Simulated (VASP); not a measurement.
# AlNi2 (Cmcm) in VASP: further runs

The runs below take AlNi2 through single point, with PBE.

All numbers are computed with VASP 6.6.1; they aren't measurements. Logs are shortened: lines on timing, memory, paths and dates and some standing lists are left out, and cuts for length are marked.

### 1 The cell of the first run

Symmetry: Cmcm, No. 63, orthorhombic system. Conventional cell: a = 7.736 Å, b = 4.363 Å, c = 4.157 Å, α = 90.00°, β = 90.00°, γ = 90.00°. Within 3.4 Å of Al (site symmetry m2m) lie 10 Ni at 2.47 to 2.61 Å and 4 Al at 2.69 to 3.37 Å. Ni (site symmetry m) has 5 Al at 2.47 to 2.61 Å and 7 Ni at 2.51 to 2.60 Å within 3.3 Å.

### 2 Single point, PBE

Input file INCAR:

```
SYSTEM = AlNi2
ALGO     = Fast           ! electronic algorithm
EDIFF    = 1E-6           ! SCF threshold, eV
ENCUT    = 520            ! plane-wave cutoff, eV
GGA      = PE             ! functional
ISIF     = 2              ! what is computed and relaxed
ISMEAR   = 0              ! smearing method
LASPH    = .True.         ! aspherical terms in the spheres
LCHARG   = .False.        ! write CHGCAR
LREAL    = .False.        ! projectors in reciprocal space
LWAVE    = .False.        ! write WAVECAR
NBANDS   = 32             ! bands
NELM     = 100            ! most SCF steps
PREC     = Accurate       ! precision mode
SIGMA    = 0.1            ! smearing width, eV
```

Input file KPOINTS:

```
k-points
0
Gamma
  10 10 10
  0 0 0
```

Input file POSCAR:

```
AlNi2
1.0
    3.8680320145     -2.1813838854      0.0000000000
    3.8680320145      2.1813838854      0.0000000000
    0.0000000000      0.0000000000      4.1571602434
Al Ni
2 4
Direct
    0.1962770194      0.8037229806      0.2500000000
    0.8037229806      0.1962770194      0.7500000000
    0.5098251521      0.1540492232      0.2500000000
    0.8459507768      0.4901748479      0.2500000000
    0.1540492232      0.5098251521      0.7500000000
    0.4901748479      0.8459507768      0.7500000000
```

Potentials or basis: VASP PAW PBE potentials, release 64 (Al, Ni).

Launch:

```
> cat potpaw_PBE.64/Al/POTCAR potpaw_PBE.64/Ni/POTCAR > POTCAR
> mpirun -np 1 vasp_std > vasp.out
```

OUTCAR:

```text
SYSTEM = AlNi2
   EDIFF = 1E-6
   ENCUT = 520
   GGA = PE
   ISIF = 2
   ISMEAR = 0
   LASPH = .True.
   LREAL = .False.
   NELM = 100
   PREC = Accurate

 ion  position               nearest neighbor table
   1  0.196  0.804  0.250-   4 2.47   3 2.47   6 2.51   5 2.51   6 2.51   5 2.51   4 2.57   3 2.57
                             4 2.61   3 2.61   2 2.69   2 2.69
   2  0.804  0.196  0.750-   6 2.47   5 2.47   4 2.51   3 2.51   4 2.51   3 2.51   6 2.57   5 2.57
                             5 2.61   6 2.61   1 2.69   1 2.69
   3  0.510  0.154  0.250-   1 2.47   2 2.51   2 2.51   6 2.51   6 2.51   4 2.52   4 2.52   1 2.57
                             5 2.59   5 2.59   4 2.60   1 2.61
   4  0.846  0.490  0.250-   1 2.47   2 2.51   2 2.51   5 2.51   5 2.51   3 2.52   3 2.52   1 2.57
                             6 2.59   6 2.59   3 2.60   1 2.61
   5  0.154  0.510  0.750-   2 2.47   1 2.51   1 2.51   4 2.51   4 2.51   6 2.52   6 2.52   2 2.57
                             3 2.59   3 2.59   6 2.60   2 2.61
   6  0.490  0.846  0.750-   2 2.47   1 2.51   1 2.51   3 2.51   3 2.51   5 2.52   5 2.52   2 2.57
                             4 2.59   4 2.59   5 2.60   2 2.61

  LATTYP: Found a base centered orthorhombic cell.
 ALAT       =     4.3627677708
 B/A-ratio  =     1.7732009668
 C/A-ratio  =     0.9528722274

  Lattice vectors:

 A1 = (  -3.8680320145,  -2.1813838854,   0.0000000000)
 A2 = (   3.8680320145,  -2.1813838854,   0.0000000000)
 A3 = (   0.0000000000,   0.0000000000,   4.1571602434)

Analysis of symmetry for initial positions (statically):
=====================================================================
 Subroutine PRICEL returns:
 Original cell was already a primitive cell.

 Routine SETGRP: Setting up the symmetry group for a
 base centered orthorhombic supercell.

 Subroutine GETGRP returns: Found  8 space group operations
 (whereof  4 operations were pure point group operations)
 out of a pool of  8 trial point group operations.

The static configuration has the point symmetry C_2h.
 The point group associated with its full space group is D_2h.

Analysis of symmetry for dynamics (positions and initial velocities):
=====================================================================
 Subroutine PRICEL returns:
 Original cell was already a primitive cell.

 Routine SETGRP: Setting up the symmetry group for a
 base centered orthorhombic supercell.

 Subroutine GETGRP returns: Found  8 space group operations
 (whereof  4 operations were pure point group operations)
 out of a pool of  8 trial point group operations.

The dynamic configuration has the point symmetry C_2h.
 The point group associated with its full space group is D_2h.

 Subroutine INISYM returns: Found  8 space group operations
 (whereof  4 operations are pure point group operations),
 and found     1 'primitive' translations

----------------------------------------------------------------------------------------

                                     Primitive cell

  volume of cell :      70.1534

  direct lattice vectors                    reciprocal lattice vectors
     3.868032014 -2.181383885  0.000000000     0.129264701 -0.229212292  0.000000000
     3.868032014  2.181383885  0.000000000     0.129264701  0.229212292  0.000000000
     0.000000000  0.000000000  4.157160243     0.000000000  0.000000000  0.240548822

  length of vectors
     4.440732746  4.440732746  4.157160243     0.263149459  0.263149459  0.240548822

  position of ions in fractional coordinates (direct lattice)
     0.196277019  0.803722981  0.250000000
     0.803722981  0.196277019  0.750000000
     0.509825152  0.154049223  0.250000000
     0.845950777  0.490174848  0.250000000
     0.154049223  0.509825152  0.750000000
     0.490174848  0.845950777  0.750000000

  ion indices of the primitive-cell ions
   primitive index   ion index
                 1           1
                 2           2
                 3           3
                 4           4
                 5           5
                 6           6

----------------------------------------------------------------------------------------

 KPOINTS: k-points

Automatic generation of k-mesh.
 Grid dimensions read from file:
 generate k-points for:   10   10   10

 Generating k-lattice:

  Cartesian coordinates                     Fractional coordinates (reciprocal lattice)
     0.012926470 -0.022921229  0.000000000     0.100000000  0.000000000  0.000000000
     0.012926470  0.022921229  0.000000000     0.000000000  0.100000000  0.000000000
     0.000000000  0.000000000  0.024054882     0.000000000  0.000000000  0.100000000

  Length of vectors
     0.026314946  0.026314946  0.024054882

  Shift w.r.t. Gamma in fractional coordinates (k-lattice)
     0.000000000  0.000000000  0.000000000

 Subroutine IBZKPT returns following result:
 ===========================================

 Found    186 irreducible k-points:

 Following reciprocal coordinates:
            Coordinates               Weight
  0.000000  0.000000  0.000000      1.000000
  0.100000  0.000000  0.000000      4.000000
  0.200000  0.000000  0.000000      4.000000
  0.300000  0.000000  0.000000      4.000000
  0.400000  0.000000  0.000000      4.000000
  0.500000  0.000000  0.000000      2.000000
[... 16 lines left out ...]
  0.300000  0.300000  0.000000      2.000000
  0.400000  0.300000  0.000000      4.000000
 [... further k-points ...]
   k-points           NKPTS =    186   k-points in BZ     NKDIM =    186   number of bands    NBANDS=     32
   number of dos      NEDOS =    301   number of ions     NIONS =      6
   total plane-waves  NPLWV =  41472
   dimension x,y,z NGX =    36 NGY =   36 NGZ =   32
   dimension x,y,z NGXF=    72 NGYF=   72 NGZF=   64
   ions per type =               2   4
   NGX,Y,Z   is equivalent  to a cutoff of  13.48, 13.48, 12.80 a.u.
   NGXF,Y,Z  is equivalent  to a cutoff of  26.95, 26.95, 25.59 a.u.
 SYSTEM =  AlNi2
   PREC   = accura    normal or accurate (medium, high low for compatibility)
   ISTART =      0    job   : 0-new  1-cont  2-samecut
   ICHARG =      2    charge: 1-file 2-atom 10-const
   ISPIN  =      1    spin polarized calculation?
   LNONCOLLINEAR =      F non collinear calculations
   LSORBIT =      F    spin-orbit coupling
   LASPH  =      T    aspherical Exc in radial PAW
   ENCUT  =  520.0 eV  38.22 Ry    6.18 a.u.   8.26  8.26  7.73*2*pi/ulx,y,z
   NELM   =    100;   NELMIN=  2; NELMDL= -5     # of ELM steps
   EDIFF  = 0.1E-05   stopping-criterion for ELM
   LREAL  =      F    real-space projection
   EDIFFG = 0.1E-04   stopping-criterion for IOM
   NSW    =      0    number of steps for IOM
   IBRION =     -1    ionic relax: 0-MD 1-quasi-New 2-CG
   NFREE  =      0    steps in history (QN), initial steepest desc. (CG)
   ISIF   =      2    stress and relaxation
   ISYM   =      2    0-nonsym 1-usesym 2-fastsym
   POTIM  = 0.5000    time-step for ionic-motion
   TEBEG  =    0.0;   TEEND  =   0.0 temperature during run
   PSTRESS=    0.0 pullay stress
   NELECT =      46.0000    total number of electrons
   NUPDOWN=      -1.0000    fix difference up-down
   EMIN   =  10.00;   EMAX   =-10.00  energy-range for DOS
   EFERMI =   0.00;   METHOD = LEGACY
   ISMEAR =     0;   SIGMA  =   0.10  broadening in eV -4-tet -1-fermi 0-gaus
   EFERMI_NEDOS =   21; number of points for ismear=-14 and -15
   IALGO  =     68    algorithm
   IMIX   =      4    mixing-type and parameters
     AMIX     =   0.40;   BMIX     =  1.00
     AMIX_MAG =   1.60;   BMIX_MAG =  1.00
  volume/ion in A,a.u.               =      11.69        78.90
  Fermi-wavevector in a.u.,A,eV,Ry     =   1.422256  2.687674 27.522033  2.022812
  Thomas-Fermi vector in A             =   2.542979
   LORBIT       =      0    0 simple, 1 ext, 2 COOP (PROOUT), +10 PAW based schemes
   GGA     = PE    functional components
   LHFCALC =     F    Hartree Fock is set to
   AEXX    =    0.0000 exact exchange contribution
   IVDW    =     0    specifies the selected vdW correction
   LEPSILON=     F    determine dielectric tensor
   LRPA    =     F    only Hartree local field effects (RPA)
 non-spin polarized calculation
 RMM-DIIS sequential band-by-band and
 Gauss-broadening in eV      SIGMA  =   0.10
  energy-cutoff  :      520.00
  volume of cell :       70.15
 maximum number of plane-waves:      1907
 NGX is ok and might be reduce to    36
   NGX = 17   NGY = 17   NGZ = 15

 number of electron      46.0000011 magnetization

 Free energy of the ion-electron system (eV)
  ---------------------------------------------------
  ext. energy  EPLUGINS =         0.00000000
  ---------------------------------------------------
  free energy    TOTEN  =       -32.11113307 eV

  energy without entropy =      -32.09170200  energy(sigma->0) =      -32.10141753

 E-fermi :   9.4523     XC(G=0): -12.3743

 val. band max:        9.4492903388   @ k =  -0.4000   0.2000   0.4000
 cond. band min:       9.4544852432   @ k =   0.4000   0.3000   0.4000
 fundamental gap:      0.0051949044
 Fermi energy:         9.4523068294

 k-point     1 :       0.0000    0.0000    0.0000
  band No.  band energies     occupation
      1      -0.8127      2.00000
      2       4.7944      2.00000
      3       5.5784      2.00000
      4       5.6089      2.00000
      5       6.0478      2.00000
      6       6.3256      2.00000
[... 24 lines left out ...]
     31      17.6028      0.00000
     32      17.6926      0.00000

 k-point     2 :       0.1000    0.0000    0.0000
  band No.  band energies     occupation
      1      -0.7070      2.00000
      2       4.7768      2.00000
      3       5.4521      2.00000
      4       5.6003      2.00000
      5       6.0098      2.00000
      6       6.3272      2.00000
[... 24 lines left out ...]
     31      17.2186      0.00000
     32      17.6794      0.00000
[... 733 lines left out ...]
     31      16.2723      0.00000
     32      16.8235      0.00000

 k-point    24 :       0.4000    0.3000    0.0000
  band No.  band energies     occupation
      1       0.4382      2.00000
      2       3.4164      2.00000
      3       4.6041      2.00000
      4       5.7296      2.00000
      5       5.7824      2.00000
      6       6.1658      2.00000
[... 24 lines left out ...]
     31      15.8381      0.00000
     32      17.7225      0.00000

 [... further k-points ...]

------------------------ aborting loop because EDIFF is reached ----------------------------------------

  FORCE on cell =-STRESS in cart. coord.  units (eV):
  Direction    XX          YY          ZZ          XY          YZ          ZX
  --------------------------------------------------------------------------------------
  -------------------------------------------------------------------------------------
  Total       -0.0041770      0.0281627      0.0817932      0.0000000      0.0000000      0.0000000
  in kB       -0.0953958      0.6431845      1.8680074      0.0000000      0.0000000      0.0000000
  external PRESSURE =       0.8052654 kB  Pullay stress =       0.0000000 kB

 VOLUME and BASIS-vectors are now :
 -----------------------------------------------------------------------------
  energy-cutoff  :      520.00
  volume of cell :       70.15
      direct lattice vectors                 reciprocal lattice vectors
     3.868032014 -2.181383885  0.000000000     0.129264701 -0.229212292  0.000000000
     3.868032014  2.181383885  0.000000000     0.129264701  0.229212292  0.000000000
     0.000000000  0.000000000  4.157160243     0.000000000  0.000000000  0.240548822

 POSITION                                       TOTAL-FORCE (eV/Angst)
 -----------------------------------------------------------------------------------
      3.86803      1.32507      1.03929         0.000000     -0.005337      0.000000
      3.86803     -1.32507      3.11787         0.000000      0.005337     -0.000000
      2.56789     -0.77608      1.03929         0.007515     -0.010563     -0.000000
      5.16818     -0.77608      1.03929        -0.007515     -0.010563      0.000000
      2.56789      0.77608      3.11787         0.007515      0.010563      0.000000
      5.16818      0.77608      3.11787        -0.007515      0.010563      0.000000
 -----------------------------------------------------------------------------------
    total drift:                                0.000000      0.000000     -0.000000

  FREE ENERGIE OF THE ION-ELECTRON SYSTEM (eV)
  ---------------------------------------------------
  free  energy   TOTEN  =       -32.1111330675 eV

  energy  without entropy=      -32.0917019972  energy(sigma->0) =      -32.10141753
```

It took 3.7 min on 1 thread of Intel Xeon 6975P-C (Granite Rapids), shared host; peak memory 0.43 GiB.

Results:

| Item | Value |
| --- | --- |
| Free energy | -32.1111 eV |
| Pressure | 0.1 GPa |
| Largest force | 0.013 eV/Å |
| Band gap on the k mesh | zero (bands 23 and 24 overlap by 2.89 eV) |

Forces in eV/Å, atoms in the order of the input:
```
Al   0.000 -0.005  0.000
Al   0.000  0.005  0.000
Ni   0.008 -0.011  0.000
Ni  -0.008 -0.011  0.000
Ni   0.008  0.011  0.000
Ni  -0.008  0.011  0.000
```

Levels at points of the mesh, in eV from the Fermi level:
| k point | band 20 | band 21 | band 22 | band 23 | band 24 | band 25 | band 26 | band 27 |
| --- | --- | --- | --- | --- | --- | --- | --- | --- |
| (0.00, 0.00, 0.00) | -0.74 | -0.59 | -0.34 | 1.41 | 1.63 | 1.95 | 2.41 | 2.89 |
| (0.50, 0.00, 0.00) | -0.68 | -0.62 | -0.59 | -0.23 | 0.86 | 2.46 | 2.56 | 3.24 |
| (0.50, 0.50, 0.00) | -0.70 | -0.46 | -0.22 | -0.02 | 0.81 | 1.91 | 2.68 | 2.69 |
| (0.00, 0.00, 0.50) | -1.10 | -0.37 | -0.37 | 2.54 | 2.54 | 3.14 | 3.14 | 3.65 |
| (0.50, 0.00, 0.50) | -0.82 | -0.55 | -0.55 | -0.19 | -0.19 | -0.16 | -0.16 | 3.80 |
| (0.50, 0.50, 0.50) | -0.69 | -0.62 | -0.62 | -0.35 | -0.35 | 0.37 | 0.37 | 3.62 |

### 3 Single point, PBE

Input file INCAR:

```
ALGO = Fast
EDIFF = 1E-6
ENCUT = 520
GGA = PE
ISIF = 2
ISMEAR = 0
LASPH = True
LCHARG = True
LELF = True
LREAL = False
LVHAR = True
LWAVE = False
NBANDS = 32
NELM = 60
PREC = Accurate
SIGMA = 0.1
```

Input file KPOINTS:

```
k-points
0
Gamma
  10 10 10
```

POSCAR is that of step 2.

Potentials or basis: VASP PAW PBE potentials, release 64 (Al, Ni).

Launch:

```
> cat potpaw_PBE.64/Al/POTCAR potpaw_PBE.64/Ni/POTCAR > POTCAR
> mpirun -np 1 vasp_std > vasp.out
```

Run time: 3.6 min. Hardware: 1 thread of Intel Xeon 6975P-C (Granite Rapids), shared host; peak memory 0.43 GiB.

The run converged. Its results:

```yaml
Free_energy: -32.1111 eV
Pressure: 0.1 GPa
Largest_force: 0.013 eV/Å
Band_gap_on_the_k_mesh: zero (bands 23 and 24 overlap by 2.89 eV)
```

Forces in eV/Å, atoms in the order of the input:
```
Al   0.000 -0.005  0.000
Al   0.000  0.005  0.000
Ni   0.008 -0.011  0.000
Ni  -0.008 -0.011  0.000
Ni   0.008  0.011  0.000
Ni  -0.008  0.011  0.000
```

Stress tensor (GPa, compression positive):
```
-0.01  0.00  0.00
 0.00  0.06  0.00
 0.00  0.00  0.19
```

Levels at points of the mesh, in eV from the Fermi level:
```csv
k point,band 21,band 22,band 23,band 24,band 25,band 26
"(0.00, 0.00, 0.00)",-0.59,-0.34,1.41,1.63,1.95,2.41
"(0.50, 0.00, 0.00)",-0.62,-0.59,-0.23,0.86,2.46,2.56
"(0.50, 0.50, 0.00)",-0.46,-0.22,-0.02,0.81,1.91,2.68
"(0.00, 0.00, 0.50)",-0.37,-0.37,2.54,2.54,3.14,3.14
"(0.50, 0.00, 0.50)",-0.55,-0.55,-0.19,-0.19,-0.16,-0.16
"(0.50, 0.50, 0.50)",-0.62,-0.62,-0.35,-0.35,0.37,0.37
```

Spin polarisation is off, so any magnetic state and its effect on volume and gap are missing.

### 4 Single point, PBE, collinear spin, antiferromagnetic start

Input file INCAR:

```
  PREC = Accurate
  ENCUT = 520
  EDIFF = 1E-6
  ISMEAR = 0
  SIGMA = 0.1
  LREAL = False
  LASPH = True
  NELM = 150
  ALGO = Normal
  ISIF = 2
  LWAVE = False
  LCHARG = False
  ISPIN = 2
  MAGMOM = 0 0 2 -2 2 -2
  LORBIT = 11
  LMAXMIX = 4
  GGA = PE
  NBANDS = 36
```

Input file KPOINTS:

```
Automatic mesh
0
Gamma
  6 6 4
```

Input file POSCAR:

```
AlNi2
1.0
    3.8800842870     -2.1781532530      0.0000000000
    3.8800842870      2.1781532530      0.0000000000
    0.0000000000      0.0000000000      4.1472188499
Al Ni
2 4
Direct
    0.6977837622      0.3022166691      0.7500000000
    0.3022166691      0.6977837622      0.2500000000
    0.0111790945      0.6525576930      0.7500000000
    0.3474418795     -0.0111790982      0.7500000000
    0.6525576930      0.0111790945      0.2500000000
   -0.0111790982      0.3474418795      0.2500000000
```

Launch:

```
> cat potpaw_PBE.64/Al/POTCAR potpaw_PBE.64/Ni/POTCAR > POTCAR
> mpirun -np 1 vasp_std > vasp.out
```

Run time: 88 s. Hardware: 1 thread of Intel Xeon 6975P-C (Granite Rapids), shared host; peak memory 0.31 GiB.

The run converged. Its results:

* Free energy: -32.1032 eV
* Pressure: 0.1 GPa
* Largest force: 0.022 eV/Å
* Band gap on the k mesh: zero (filled and empty bands overlap)
* Net moment: 0.00 μB per cell
* Valence electrons inside the program's atomic spheres: Al 0.80; Ni 9.38

Forces on the atoms (eV/Å):
```
Al   0.000  0.002  0.000
Al   0.000 -0.002  0.000
Ni   0.017 -0.013  0.000
Ni  -0.017 -0.013  0.000
Ni   0.017  0.013  0.000
Ni  -0.017  0.013  0.000
```

Stress tensor (GPa, compression positive):
```
0.17 0.00 0.00
0.00 0.01 0.00
0.00 0.00 0.14
```

Levels at points of the mesh, in eV from the Fermi level:
Spin up:
```csv
k point,band 19,band 20,band 21,band 22,band 23,band 24,band 25,band 26,band 27,band 28
"(0.00, 0.00, 0.00)",-0.73,-0.72,-0.57,-0.33,1.39,1.64,1.94,2.44,2.83,3.04
"(0.50, 0.00, 0.00)",-0.97,-0.66,-0.61,-0.57,-0.21,0.86,2.50,2.59,3.30,4.24
"(0.50, 0.50, 0.00)",-0.84,-0.69,-0.44,-0.22,-0.01,0.88,1.93,2.72,2.73,5.08
"(0.00, 0.00, 0.50)",-1.10,-1.10,-0.37,-0.37,2.54,2.54,3.17,3.17,3.68,3.68
"(0.50, 0.00, 0.50)",-0.81,-0.81,-0.53,-0.53,-0.19,-0.19,-0.15,-0.15,3.81,3.81
"(0.50, 0.50, 0.50)",-0.69,-0.69,-0.60,-0.60,-0.34,-0.34,0.42,0.42,3.64,3.64
```
Spin down:
```tsv
k point	band 19	band 20	band 21	band 22	band 23	band 24	band 25	band 26	band 27	band 28
(0.00, 0.00, 0.00)	-0.73	-0.72	-0.57	-0.33	1.39	1.64	1.94	2.44	2.83	3.04
(0.50, 0.00, 0.00)	-0.97	-0.66	-0.61	-0.57	-0.21	0.86	2.50	2.59	3.30	4.24
(0.50, 0.50, 0.00)	-0.84	-0.69	-0.44	-0.22	-0.01	0.88	1.93	2.72	2.73	5.08
(0.00, 0.00, 0.50)	-1.10	-1.10	-0.37	-0.37	2.54	2.54	3.17	3.17	3.68	3.68
(0.50, 0.00, 0.50)	-0.81	-0.81	-0.53	-0.53	-0.19	-0.19	-0.15	-0.15	3.81	3.81
(0.50, 0.50, 0.50)	-0.69	-0.69	-0.60	-0.60	-0.34	-0.34	0.42	0.42	3.64	3.64
```

Caveat: the k points lie up to 0.38 Å⁻¹ apart, too coarse for converged energies and pressures of a metal; the moments typed at the start vanished in this run.
